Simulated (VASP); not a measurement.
# LiGeBr2 (P-3m1) in VASP: single point with PBE

Aim: the single point of LiGeBr2 with PBE.

All numbers are computed with VASP 6.6.1; they aren't measurements. Logs are shortened: lines on timing, memory, paths and dates and some standing lists are left out, and cuts for length are marked.

### Step 1. The cell of the first run

Symmetry: P-3m1, No. 164, trigonal system. Conventional cell: a = 4.512 Å, b = 4.512 Å, c = 5.859 Å, α = 90.00°, β = 90.00°, γ = 120.00°. Within 3.9 Å of Li (site symmetry -3m) lie 2 Ge at 2.93 Å and 6 Br at 2.99 Å. Within 3.9 Å of Ge (site symmetry -3m) lie 2 Li at 2.93 Å and 6 Br at 2.99 Å. Br (site symmetry 3m) has 3 Ge at 2.99 Å and 3 Li at 2.99 Å and 6 Br at 3.91 to 3.93 Å within 4.0 Å.

### Step 2. Single point, PBE

INCAR reads:

```
  PREC = Accurate
  ENCUT = 520
  EDIFF = 1E-6
  ISMEAR = 0
  SIGMA = 0.1
  LREAL = False
  LASPH = True
  NELM = 100
  ALGO = Normal
  ISIF = 2
  LWAVE = False
  LCHARG = False
  GGA = PE
  NBANDS = 24
```

KPOINTS reads:

```
regular mesh
0
Gamma
  12 12 8
```

POSCAR reads:

```
LiGeBr2
1.0
    4.5119797722      0.0000000000      0.0000000000
   -2.2559898861      3.9074891041      0.0000000000
    0.0000000000      0.0000000000      5.8590635590
Li Ge Br
1 1 2
Direct
    0.0000000000      0.0000000000      0.5000000000
    0.0000000000      0.0000000000      0.0000000000
    0.6666666667      0.3333333333      0.2491178654
    0.3333333333      0.6666666667      0.7508821346
```

Potentials or basis: VASP PAW PBE potentials, release 64 (Li_sv, Ge_d, Br).

Run with:

```sh
$ cat potpaw_PBE.64/Li_sv/POTCAR potpaw_PBE.64/Ge_d/POTCAR potpaw_PBE.64/Br/POTCAR > POTCAR
$ mpirun -np 1 vasp_std > vasp.out
```

OUTCAR:

```text
PREC = Accurate
   ENCUT = 520
   EDIFF = 1E-6
   ISMEAR = 0
   LREAL = False
   LASPH = True
   NELM = 100
   ISIF = 2
   GGA = PE

 ion  position               nearest neighbor table
   1  0.000  0.000  0.500-
   2  0.000  0.000  0.000-
   3  0.667  0.333  0.249-
   4  0.333  0.667  0.751-

  LATTYP: Found a hexagonal cell.
 ALAT       =     4.5119797722
 C/A-ratio  =     1.2985571423

  Lattice vectors:

 A1 = (   4.5119797722,   0.0000000000,   0.0000000000)
 A2 = (  -2.2559898861,   3.9074891041,   0.0000000000)
 A3 = (   0.0000000000,   0.0000000000,   5.8590635590)

Analysis of symmetry for initial positions (statically):
=====================================================================
 Subroutine PRICEL returns:
 Original cell was already a primitive cell.

 Routine SETGRP: Setting up the symmetry group for a
 hexagonal supercell.

 Subroutine GETGRP returns: Found 12 space group operations
 (whereof 12 operations were pure point group operations)
 out of a pool of 24 trial point group operations.

The static configuration has the point symmetry D_3d.

Analysis of symmetry for dynamics (positions and initial velocities):
=====================================================================
 Subroutine PRICEL returns:
 Original cell was already a primitive cell.

 Routine SETGRP: Setting up the symmetry group for a
 hexagonal supercell.

 Subroutine GETGRP returns: Found 12 space group operations
 (whereof 12 operations were pure point group operations)
 out of a pool of 24 trial point group operations.

The dynamic configuration has the point symmetry D_3d.

 Subroutine INISYM returns: Found 12 space group operations
 (whereof 12 operations are pure point group operations),
 and found     1 'primitive' translations

----------------------------------------------------------------------------------------

                                     Primitive cell

  volume of cell :     103.2983

  direct lattice vectors                    reciprocal lattice vectors
     4.511979772  0.000000000  0.000000000     0.221632199  0.127959410  0.000000000
    -2.255989886  3.907489104  0.000000000     0.000000000  0.255918820  0.000000000
     0.000000000  0.000000000  5.859063559     0.000000000  0.000000000  0.170675739

  length of vectors
[... 85 lines left out ...]
   NELM   =    100;   NELMIN=  2; NELMDL= -5     # of ELM steps
   EDIFF  = 0.1E-05   stopping-criterion for ELM
   LREAL  =      F    real-space projection
   EDIFFG = 0.1E-04   stopping-criterion for IOM
   NSW    =      0    number of steps for IOM
   IBRION =     -1    ionic relax: 0-MD 1-quasi-New 2-CG
   NFREE  =      0    steps in history (QN), initial steepest desc. (CG)
   ISIF   =      2    stress and relaxation
   ISYM   =      2    0-nonsym 1-usesym 2-fastsym
   POTIM  = 0.5000    time-step for ionic-motion
   TEBEG  =    0.0;   TEEND  =   0.0 temperature during run
   PSTRESS=    0.0 pullay stress
   NELECT =      31.0000    total number of electrons
   NUPDOWN=      -1.0000    fix difference up-down
   EMIN   =  10.00;   EMAX   =-10.00  energy-range for DOS
   EFERMI =   0.00;   METHOD = LEGACY
   ISMEAR =     0;   SIGMA  =   0.10  broadening in eV -4-tet -1-fermi 0-gaus
   EFERMI_NEDOS =   21; number of points for ismear=-14 and -15
   IALGO  =     38    algorithm
   IMIX   =      4    mixing-type and parameters
     AMIX     =   0.40;   BMIX     =  1.00
     AMIX_MAG =   1.60;   BMIX_MAG =  1.00
  volume/ion in A,a.u.               =      25.82       174.27
  Fermi-wavevector in a.u.,A,eV,Ry     =   1.096052  2.071237 16.345076  1.201329
  Thomas-Fermi vector in A             =   2.232387
   LORBIT       =      0    0 simple, 1 ext, 2 COOP (PROOUT), +10 PAW based schemes
   GGA     = PE    functional components
   LHFCALC =     F    Hartree Fock is set to
   AEXX    =    0.0000 exact exchange contribution
   IVDW    =     0    specifies the selected vdW correction
   LEPSILON=     F    determine dielectric tensor
   LRPA    =     F    only Hartree local field effects (RPA)
 non-spin polarized calculation
 Gauss-broadening in eV      SIGMA  =   0.10
  energy-cutoff  :      520.00
  volume of cell :      103.30
 maximum number of plane-waves:      2812
 NGX is ok and might be reduce to    36

 number of electron      31.0000022 magnetization

 Free energy of the ion-electron system (eV)
  ---------------------------------------------------
  ext. energy  EPLUGINS =         0.00000000
  ---------------------------------------------------
  free energy    TOTEN  =       -11.86662151 eV

  energy without entropy =      -11.85852136  energy(sigma->0) =      -11.86257144

 E-fermi :   3.3961     XC(G=0):  -8.4949

 val. band max:        3.3911935370   @ k =   0.3333   0.0000   0.2500
 cond. band min:       3.3988320225   @ k =   0.2500   0.0833   0.2500
 fundamental gap:      0.0076384856
 Fermi energy:         3.3961349869

 k-point     1 :       0.0000    0.0000    0.0000
  band No.  band energies     occupation
      1     -44.3663      2.00000
      2     -22.5225      2.00000
      3     -22.5225      2.00000
      4     -22.3839      2.00000
      5     -22.3839      2.00000
      6     -22.3420      2.00000
[... 637 lines left out ...]
     23       9.8547      0.00000
     24       9.8819      0.00000

 [... further k-points ...]

------------------------ aborting loop because EDIFF is reached ----------------------------------------

  FORCE on cell =-STRESS in cart. coord.  units (eV):
  Direction    XX          YY          ZZ          XY          YZ          ZX
  --------------------------------------------------------------------------------------
  -------------------------------------------------------------------------------------
  Total       -0.0105890     -0.0105890      0.0017531      0.0000000      0.0000000      0.0000000
  in kB       -0.1642380     -0.1642380      0.0271906      0.0000000      0.0000000      0.0000000
  external PRESSURE =      -0.1004285 kB  Pullay stress =       0.0000000 kB

 VOLUME and BASIS-vectors are now :
 -----------------------------------------------------------------------------
  energy-cutoff  :      520.00
  volume of cell :      103.30
      direct lattice vectors                 reciprocal lattice vectors
     4.511979772  0.000000000  0.000000000     0.221632199  0.127959410  0.000000000
    -2.255989886  3.907489104  0.000000000     0.000000000  0.255918820  0.000000000
     0.000000000  0.000000000  5.859063559     0.000000000  0.000000000  0.170675739

 POSITION                                       TOTAL-FORCE (eV/Angst)
 -----------------------------------------------------------------------------------
      0.00000      0.00000      2.92953         0.000000      0.000000     -0.000000
      0.00000      0.00000      0.00000         0.000000      0.000000     -0.000000
      2.25599      1.30250      1.45960         0.000000      0.000000      0.001634
     -0.00000      2.60499      4.39947        -0.000000     -0.000000     -0.001634
 -----------------------------------------------------------------------------------
    total drift:                               -0.000000     -0.000000      0.000000

  FREE ENERGIE OF THE ION-ELECTRON SYSTEM (eV)
  ---------------------------------------------------
  free  energy   TOTEN  =       -11.8666215138 eV

  energy  without entropy=      -11.8585213629  energy(sigma->0) =      -11.86257144
```

Wall time 4.6 min (1 thread of Intel Xeon Platinum 8488C (Sapphire Rapids), shared host); peak memory 0.45 GiB.

Results:

```
Free energy            : -11.8666 eV
Band gap on the k mesh : zero (an odd number of electrons rules out a gap without spin polarisation)
```

Caveat: the cutoff is under 1.25 times the usual one of these potentials, so pressure, stress and relaxed cells hold a basis-set (Pulay) error; an odd number of electrons without spin polarisation forces a metal; a magnetic or distorted state may lie lower.
